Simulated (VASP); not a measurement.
A run of VASP 6.6.1 is set up as follows.

POSCAR

```
BeCdO2
1.0
    1.5243326383      0.8800738590      5.4453619610
   -1.5243326383      0.8800738590      5.4453619610
    0.0000000000     -1.7601477181      5.4453619610
Be Cd O
1 1 2
Direct
    0.9951617304     -0.0048382696     -0.0048382696
    0.4926224132      0.4926224132      0.4926224132
    0.3616376548      0.3616376548      0.3616376548
    0.9005782017      0.9005782017      0.9005782017
```

INCAR.step1

```
SYSTEM = BeCdO2
ALGO = Normal
EDIFF = 1E-8
ENCUT = 500
ISMEAR = 0
LASPH = .TRUE.
LCHARG = .FALSE.
LMIXTAU = .TRUE.
LREAL = .FALSE.
LWAVE = .TRUE.
METAGGA = R2SCAN
NELM = 100
PREC = Accurate
SIGMA = 0.01
```

File INCAR.step2:

```
SYSTEM = BeCdO2
ALGO = Exact
EDIFF = 1E-8
ENCUT = 500
ISMEAR = 0
ISTART = 1
LASPH = .TRUE.
LCHARG = .FALSE.
LMIXTAU = .TRUE.
LOPTICS = .TRUE.
LREAL = .FALSE.
LWAVE = .TRUE.
METAGGA = R2SCAN
NBANDS = 71
NELM = 1
PREC = Accurate
SIGMA = 0.01
```

The input INCAR.step3:

```
SYSTEM = BeCdO2
ALGO = EVGW0
EDIFF = 1E-8
ENCUT = 500
ENCUTGW = 60.0
ISMEAR = 0
ISTART = 1
LASPH = .TRUE.
LCHARG = .FALSE.
LMIXTAU = .TRUE.
LREAL = .FALSE.
LWAVE = .FALSE.
METAGGA = R2SCAN
NBANDS = 71
NBANDSGW = 21
NELMGW = 1
NOMEGA = 48
PREC = Accurate
PRECFOCK = Fast
SIGMA = 0.01
```

File KPOINTS:

```
k-points
0
G
  4 4 4
  0 0 0
```

Potentials or basis: VASP PAW PBE potentials, release 64 (Be_GW, Cd_GW, O_GW).

Launch:

```bash
$ cat potpaw_PBE.64/Be_GW/POTCAR potpaw_PBE.64/Cd_GW/POTCAR potpaw_PBE.64/O_GW/POTCAR > POTCAR
$ cp INCAR.step1 INCAR
$ mpirun -np 1 vasp_std > vasp.out
$ cp INCAR.step2 INCAR
$ mpirun -np 1 vasp_std > vasp.out
$ cp INCAR.step3 INCAR
$ mpirun -np 1 vasp_std > vasp.out
```

Task: Predict the quasiparticle gap.

Result: 2.08 eV.

Task: Estimate the least direct quasiparticle gap.

Result: 2.08 eV.

Task: Predict the least direct gap of the starting levels on the mesh.

Result: 1.24 eV.

Task: What does it give for the band gap of the starting levels on the mesh?

Result: 1.24 eV.

Caveat: the k points lie up to 0.60 Å⁻¹ apart; bands, screening cutoff and mesh are small and nothing is extrapolated, so the quasiparticle values aren't converged.

Timing: the VASP run behind this (4 atoms in its input) took 30 min of wall time on one MPI rank of Intel Xeon 8259CL. The host was shared, so the time is rough.
